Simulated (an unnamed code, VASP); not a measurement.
ZnS in VASP and in the unnamed code

File INCAR:

```
PREC = Accurate ; ENCUT = 520
EDIFF = 1E-7 ; ISMEAR = -1
SIGMA = 0.05 ; LREAL = F
LASPH = T ; NELM = 80
ALGO = Normal ; ISIF = 2
LWAVE = F ; LCHARG = T
GGA = PE ; LELF = T
LVHAR = T ; NBANDS = 26
```

The input KPOINTS:

```
regular mesh
0
Gamma
  10 10 6
```

POSCAR

```
ZnS
1.0
    3.6782629023      0.0000000000      0.0000000000
   -1.8391314512      3.1854691152      0.0000000000
    0.0000000000      0.0000000000      6.0639073800
Zn S
2 2
Direct
    0.3333333333      0.6666666667      0.0016974233
    0.6666666667      0.3333333333      0.5016974233
    0.3333333333      0.6666666667      0.3743025767
    0.6666666667      0.3333333333      0.8743025767
```

Input for the unnamed code:

```yaml
crystal:
  lattice:
    - [3.6782629023, 0.0, 0.0]
    - [-1.8391314512, 3.1854691152, 0.0]
    - [0.0, 0.0, 6.06390738]
  atoms:
    - { symbol: Zn, position: [0.3333333333, 0.6666666667, 0.0016974233] }
    - { symbol: Zn, position: [0.6666666667, 0.3333333333, 0.5016974233] }
    - { symbol: S, position: [0.3333333333, 0.6666666667, 0.3743025767] }
    - { symbol: S, position: [0.6666666667, 0.3333333333, 0.8743025767] }
kpoints:
  mp_grid: { grid: [10, 10, 6] }
scf:
  occupations: { method: fermi_dirac, width: 0.05 }
hamiltonian:
  xc: pbe
  pseudopotentials: { kind: all_electron, lapw: { basis_error: 0.001 } }
output:
  forces: true
  stress: true
  eigenvalues: true
  populations: true
```

Change from the starting cell: volume scaled by 0.88, LAPW.

Alike in both runs: task single point; functional PBE; k mesh 10 × 10 × 6; occupations fermi-dirac, width 0.05 eV; no spin polarisation.

|  | VASP | unnamed code |
| --- | --- | --- |
| version | VASP 6.6.1 | unnamed code |
| potentials or method | VASP PAW PBE potentials, release 64 (Zn, S), cutoff 520 eV | all-electron LAPW, scalar-relativistic |

|  | VASP | unnamed code | unnamed code less VASP |
| --- | --- | --- | --- |
| gap on the k mesh at the Fermi level (eV) | 2.65 | 2.65 | -0.008 |
| pressure (GPa) | 11.9 | 11.7 | -0.23 |

The unnamed code ran all-electron here, and VASP with PAW potentials.

Cost of the runs:

- unnamed code: 64 s of wall time on 1 thread of an Intel Xeon Platinum 8375C (Ice Lake), started by `dft run input.yaml --threads 1 --pin off --max-ram 3072MiB --backend cpu --events-out ev --progress --plain --runs-dir out`.

Each run was timed once on a host shared with other jobs, which can slow it. A time includes anything else that the run computed. The unnamed code was a development build. These times show the scale of the cost.
